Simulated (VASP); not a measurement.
# InSe in VASP: single point with LDA

Aim: the single point of InSe with LDA.

Program: VASP 6.6.1. These are calculated values, not measurements. Logs are shortened: lines on timing, memory, paths and dates and some standing lists are left out, and cuts for length are marked.

## 1. The cell of the first run

The cell holds a slab with vacuum, 4 atoms: a = 4.011 Å, b = 4.011 Å, c = 26.760 Å, α = 90.00°, β = 90.00°, γ = 120.00°.

## 2. Single point, LDA

Contents of INCAR:

```
PREC     = Accurate       # precision mode
ENCUT    = 400            # plane-wave cutoff, eV
EDIFF    = 1E-6           # SCF threshold, eV
ISMEAR   = 0              # smearing method
SIGMA    = 0.04           # smearing width, eV
LREAL    = False          # projectors in reciprocal space
LASPH    = True           # aspherical terms in the spheres
NELM     = 120            # most SCF steps
ALGO     = Normal         # electronic algorithm
ISIF     = 2              # what is computed and relaxed
LWAVE    = False          # write WAVECAR
LCHARG   = False          # write CHGCAR
LDIPOL   = True         
IDIPOL   = 3            
DIPOL    = 0.5 0.5 0.621
GGA      = CA             # functional
NBANDS   = 27             # bands
GGA_COMPAT= False        
NELMDL   = -8
```

Contents of KPOINTS:

```
Automatic mesh
0
Gamma
  12 12 1
```

Contents of POSCAR:

```
InSe
1.0
    4.0111165612      0.0000000000      0.0000000000
   -2.0055582806      3.4737288395      0.0000000000
    0.0000000000      0.0000000000     26.7600000000
Se In
2 2
Direct
    0.0000000000      0.0000000000      0.5235036952
    0.0000000000      0.0000000000      0.7189021097
    0.6666666667      0.3333333333      0.5700626903
    0.6666666667      0.3333333333      0.6725387610
```

Potentials or basis: VASP PAW LDA potentials, release 64 (Se, In_d).

The run is started by

```bash
cat potpaw_LDA.64/Se/POTCAR potpaw_LDA.64/In_d/POTCAR > POTCAR
mpirun -np 1 vasp_std > vasp.out
```

OUTCAR:

```text
PREC = Accurate
   ENCUT = 400
   EDIFF = 1E-6
   ISMEAR = 0
   LREAL = False
   LASPH = True
   NELM = 120
   ISIF = 2
   GGA = CA
   NELMDL = -8

 ion  position               nearest neighbor table
   1  0.000  0.000  0.524-   3 2.63   3 2.63   3 2.63
   2  0.000  0.000  0.719-   4 2.63   4 2.63   4 2.63
   3  0.667  0.333  0.570-   1 2.63   1 2.63   1 2.63   4 2.74
   4  0.667  0.333  0.673-   2 2.63   2 2.63   2 2.63   3 2.74

  LATTYP: Found a hexagonal cell.
 ALAT       =     4.0111165612
 C/A-ratio  =     6.6714590792

  Lattice vectors:

 A1 = (   4.0111165612,   0.0000000000,   0.0000000000)
 A2 = (  -2.0055582806,   3.4737288395,   0.0000000000)
 A3 = (   0.0000000000,   0.0000000000,  26.7600000000)

Analysis of symmetry for initial positions (statically):
=====================================================================
 Subroutine PRICEL returns:
 Original cell was already a primitive cell.

 Routine SETGRP: Setting up the symmetry group for a
 hexagonal supercell.

 Subroutine GETGRP returns: Found  6 space group operations
 (whereof  6 operations were pure point group operations)
 out of a pool of 24 trial point group operations.

The static configuration has the point symmetry C_3v.

Analysis of symmetry for dynamics (positions and initial velocities):
=====================================================================
 Subroutine PRICEL returns:
 Original cell was already a primitive cell.

 Routine SETGRP: Setting up the symmetry group for a
 hexagonal supercell.

 Subroutine GETGRP returns: Found  6 space group operations
 (whereof  6 operations were pure point group operations)
 out of a pool of 24 trial point group operations.

The dynamic configuration has the point symmetry C_3v.

 Subroutine INISYM returns: Found  6 space group operations
 (whereof  6 operations are pure point group operations),
 and found     1 'primitive' translations

----------------------------------------------------------------------------------------

                                     Primitive cell

  volume of cell :     372.8613

  direct lattice vectors                    reciprocal lattice vectors
     4.011116561  0.000000000  0.000000000     0.249307140  0.143937545  0.000000000
    -2.005558281  3.473728840  0.000000000     0.000000000  0.287875089  0.000000000
     0.000000000  0.000000000 26.760000000     0.000000000  0.000000000  0.037369208

  length of vectors
     4.011116561  4.011116561 26.760000000     0.287875089  0.287875089  0.037369208

  position of ions in fractional coordinates (direct lattice)
     0.000000000  0.000000000  0.523503695
     0.000000000  0.000000000  0.718902110
     0.666666667  0.333333333  0.570062690
     0.666666667  0.333333333  0.672538761

  ion indices of the primitive-cell ions
   primitive index   ion index
                 1           1
                 2           2
                 3           3
                 4           4

----------------------------------------------------------------------------------------

 KPOINTS: Automatic mesh

Automatic generation of k-mesh.
 Grid dimensions read from file:
 generate k-points for:   12   12    1

 Generating k-lattice:

  Cartesian coordinates                     Fractional coordinates (reciprocal lattice)
     0.020775595  0.011994795  0.000000000     0.083333333  0.000000000  0.000000000
     0.000000000  0.023989591  0.000000000     0.000000000  0.083333333  0.000000000
     0.000000000  0.000000000  0.037369208     0.000000000  0.000000000  1.000000000

  Length of vectors
     0.023989591  0.023989591  0.037369208

  Shift w.r.t. Gamma in fractional coordinates (k-lattice)
     0.000000000  0.000000000  0.000000000

 Subroutine IBZKPT returns following result:
 ===========================================

 Found     19 irreducible k-points:

 Following reciprocal coordinates:
            Coordinates               Weight
  0.000000  0.000000  0.000000      1.000000
  0.083333 -0.000000  0.000000      6.000000
  0.166667 -0.000000  0.000000      6.000000
  0.250000  0.000000  0.000000      6.000000
  0.333333 -0.000000  0.000000      6.000000
  0.416667  0.000000  0.000000      6.000000
[... 11 lines left out ...]
  0.333333  0.250000  0.000000     12.000000
  0.333333  0.333333  0.000000      2.000000
   k-points           NKPTS =     19   k-points in BZ     NKDIM =     19   number of bands    NBANDS=     27
   number of dos      NEDOS =    301   number of ions     NIONS =      4
   total plane-waves  NPLWV = 141120
   dimension x,y,z NGX =    28 NGY =   28 NGZ =  180
   dimension x,y,z NGXF=    56 NGYF=   56 NGZF=  360
   ions per type =               2   2
   NGX,Y,Z   is equivalent  to a cutoff of  11.60, 11.60, 11.18 a.u.
   NGXF,Y,Z  is equivalent  to a cutoff of  23.21, 23.21, 22.36 a.u.
 SYSTEM =  unknown system
   PREC   = accura    normal or accurate (medium, high low for compatibility)
   ISTART =      0    job   : 0-new  1-cont  2-samecut
   ICHARG =      2    charge: 1-file 2-atom 10-const
   ISPIN  =      1    spin polarized calculation?
   LNONCOLLINEAR =      F non collinear calculations
   LSORBIT =      F    spin-orbit coupling
   LASPH  =      T    aspherical Exc in radial PAW
   ENCUT  =  400.0 eV  29.40 Ry    5.42 a.u.   6.54  6.54 43.64*2*pi/ulx,y,z
   NELM   =    120;   NELMIN=  2; NELMDL= -8     # of ELM steps
   EDIFF  = 0.1E-05   stopping-criterion for ELM
   LREAL  =      F    real-space projection
   EDIFFG = 0.1E-04   stopping-criterion for IOM
   NSW    =      0    number of steps for IOM
   IBRION =     -1    ionic relax: 0-MD 1-quasi-New 2-CG
   NFREE  =      0    steps in history (QN), initial steepest desc. (CG)
   ISIF   =      2    stress and relaxation
   ISYM   =      2    0-nonsym 1-usesym 2-fastsym
   POTIM  = 0.5000    time-step for ionic-motion
   TEBEG  =    0.0;   TEEND  =   0.0 temperature during run
   PSTRESS=    0.0 pullay stress
   NELECT =      38.0000    total number of electrons
   NUPDOWN=      -1.0000    fix difference up-down
   EMIN   =  10.00;   EMAX   =-10.00  energy-range for DOS
   EFERMI =   0.00;   METHOD = LEGACY
   ISMEAR =     0;   SIGMA  =   0.04  broadening in eV -4-tet -1-fermi 0-gaus
   EFERMI_NEDOS =   21; number of points for ismear=-14 and -15
   IALGO  =     38    algorithm
   IMIX   =      4    mixing-type and parameters
     AMIX     =   0.40;   BMIX     =  1.00
     AMIX_MAG =   1.60;   BMIX_MAG =  1.00
  volume/ion in A,a.u.               =      93.22       629.05
  Fermi-wavevector in a.u.,A,eV,Ry     =   0.764693  1.445060  7.956073  0.584755
  Thomas-Fermi vector in A             =   1.864650
   LORBIT       =      0    0 simple, 1 ext, 2 COOP (PROOUT), +10 PAW based schemes
   GGA     = CA    functional components
   LHFCALC =     F    Hartree Fock is set to
   AEXX    =    0.0000 exact exchange contribution
   IVDW    =     0    specifies the selected vdW correction
   LEPSILON=     F    determine dielectric tensor
   LRPA    =     F    only Hartree local field effects (RPA)
 non-spin polarized calculation
 Gauss-broadening in eV      SIGMA  =   0.04
  energy-cutoff  :      400.00
  volume of cell :      372.86
 maximum number of plane-waves:      6847
 NGX is ok and might be reduce to    28
   NGX = 13   NGY = 13   NGZ = 87

 number of electron      37.9999992 magnetization

 dipolmoment           0.000000      0.000000     -0.000860 electrons x Angstroem

 Free energy of the ion-electron system (eV)
  ---------------------------------------------------
  ext. energy  EPLUGINS =         0.00000000
  ---------------------------------------------------
  free energy    TOTEN  =       -16.51864300 eV

  energy without entropy =      -16.51864300  energy(sigma->0) =      -16.51864300

 E-fermi :  -2.9306     XC(G=0):  -3.2658

 val. band max:       -3.1736268630   @ k =   0.0833   0.0833   0.0000
 cond. band min:      -1.7642514521   @ k =   0.0000   0.0000   0.0000
 fundamental gap:      1.4093754109
 Fermi energy:        -2.9306432205

 k-point     1 :       0.0000    0.0000    0.0000
  band No.  band energies     occupation
      1     -17.3016      2.00000
      2     -17.0795      2.00000
      3     -17.0795      2.00000
      4     -16.9786      2.00000
      5     -16.9786      2.00000
      6     -16.9689      2.00000
[... 19 lines left out ...]
     26       2.9840      0.00000
     27       2.9840      0.00000

 k-point     2 :       0.0833   -0.0000    0.0000
  band No.  band energies     occupation
      1     -17.3015      2.00000
      2     -17.1084      2.00000
      3     -17.0786      2.00000
      4     -17.0163      2.00000
      5     -16.9737      2.00000
      6     -16.9730      2.00000
[... 19 lines left out ...]
     26       2.7997      0.00000
     27       3.1459      0.00000

 k-point     3 :       0.1667   -0.0000    0.0000
  band No.  band energies     occupation
      1     -17.3054      2.00000
      2     -17.1706      2.00000
      3     -17.0987      2.00000
      4     -17.0769      2.00000
      5     -16.9795      2.00000
      6     -16.9603      2.00000
[... 19 lines left out ...]
     26       2.8963      0.00000
     27       3.4088      0.00000

 k-point     4 :       0.2500    0.0000    0.0000
  band No.  band energies     occupation
      1     -17.3295      2.00000
      2     -17.2181      2.00000
      3     -17.1831      2.00000
      4     -17.0762      2.00000
      5     -16.9876      2.00000
      6     -16.9415      2.00000
[... 19 lines left out ...]
     26       3.1015      0.00000
     27       3.7913      0.00000

 k-point     5 :       0.3333   -0.0000    0.0000
  band No.  band energies     occupation
      1     -17.3745      2.00000
      2     -17.2510      2.00000
      3     -17.2311      2.00000
      4     -17.0770      2.00000
      5     -16.9955      2.00000
      6     -16.9220      2.00000
[... 19 lines left out ...]
     26       3.5017      0.00000
     27       4.3020      0.00000

 k-point     6 :       0.4167    0.0000    0.0000
  band No.  band energies     occupation
      1     -17.4111      2.00000
      2     -17.2937      2.00000
      3     -17.2318      2.00000
      4     -17.0782      2.00000
      5     -17.0012      2.00000
      6     -16.9074      2.00000
[... 294 lines left out ...]
      1     -17.4225      2.00000
      2     -17.3121      2.00000
      3     -17.2313      2.00000
      4     -17.0917      2.00000
      5     -16.9896      2.00000
      6     -16.9136      2.00000
[... 19 lines left out ...]
     26       4.3384      0.00000
     27       4.9807      0.00000

 k-point    17 :       0.2500    0.2500    0.0000
  band No.  band energies     occupation
      1     -17.4079      2.00000
      2     -17.2978      2.00000
      3     -17.2325      2.00000
      4     -17.0940      2.00000
      5     -16.9828      2.00000
      6     -16.9234      2.00000
[... 19 lines left out ...]
     26       4.1121      0.00000
     27       4.4055      0.00000

 k-point    18 :       0.3333    0.2500    0.0000
  band No.  band energies     occupation
      1     -17.4212      2.00000
      2     -17.3142      2.00000
      3     -17.2314      2.00000
      4     -17.0990      2.00000
      5     -16.9792      2.00000
      6     -16.9232      2.00000
[... 19 lines left out ...]
     26       4.4548      0.00000
     27       4.5602      0.00000

 k-point    19 :       0.3333    0.3333    0.0000
  band No.  band energies     occupation
      1     -17.4239      2.00000
      2     -17.3188      2.00000
      3     -17.2310      2.00000
      4     -17.1026      2.00000
      5     -16.9736      2.00000
      6     -16.9279      2.00000
[... 19 lines left out ...]
     26       4.3701      0.00000
     27       4.7071      0.00000

------------------------ aborting loop because EDIFF is reached ----------------------------------------

 vacuum level on the upper side and lower side of the slab       (xc-potential included)        -0.016        -0.005

  FORCE on cell =-STRESS in cart. coord.  units (eV):
  Direction    XX          YY          ZZ          XY          YZ          ZX
  --------------------------------------------------------------------------------------
  -------------------------------------------------------------------------------------
  Total       -0.8770278     -0.8770278      0.0281869     -0.0000000      0.0000000      0.0000000
  in kB       -3.7685703     -3.7685703      0.1211186     -0.0000000      0.0000000      0.0000000
  external PRESSURE =      -2.4720074 kB  Pullay stress =       0.0000000 kB

 VOLUME and BASIS-vectors are now :
 -----------------------------------------------------------------------------
  energy-cutoff  :      400.00
  volume of cell :      372.86
      direct lattice vectors                 reciprocal lattice vectors
     4.011116561  0.000000000  0.000000000     0.249307140  0.143937545  0.000000000
    -2.005558281  3.473728840  0.000000000     0.000000000  0.287875089  0.000000000
     0.000000000  0.000000000 26.760000000     0.000000000  0.000000000  0.037369208

 POSITION                                       TOTAL-FORCE (eV/Angst)
 -----------------------------------------------------------------------------------
      0.00000      0.00000     14.00896         0.000000     -0.000000     -0.001304
      0.00000      0.00000     19.23782         0.000000      0.000000      0.036966
      2.00556      1.15791     15.25488         0.000000     -0.000000     -0.007863
      2.00556      1.15791     17.99714        -0.000000      0.000000     -0.027799
 -----------------------------------------------------------------------------------
    total drift:                               -0.000000      0.000001     -0.001106

  FREE ENERGIE OF THE ION-ELECTRON SYSTEM (eV)
  ---------------------------------------------------
  free  energy   TOTEN  =       -16.5186430033 eV

  energy  without entropy=      -16.5186430033  energy(sigma->0) =      -16.51864300

 vacuum level on the upper side and lower side of the slab         2.837         2.848
```

Run time: 3.4 min. Hardware: 1 thread of Intel Xeon (Emerald Rapids), shared host; peak memory 0.35 GiB.

What came out:

- Free energy: -16.5186 eV
- Largest force: 0.037 eV/Å
- Band gap on the k mesh: 1.41 eV (least direct gap 1.50 eV)

Forces on the atoms (eV/Å):
```
Se   0.000  0.000 -0.001
Se   0.000  0.000  0.037
In   0.000  0.000 -0.008
In   0.000  0.000 -0.028
```

Caveat: spin-orbit coupling is left out, which moves the levels of the heavy elements.
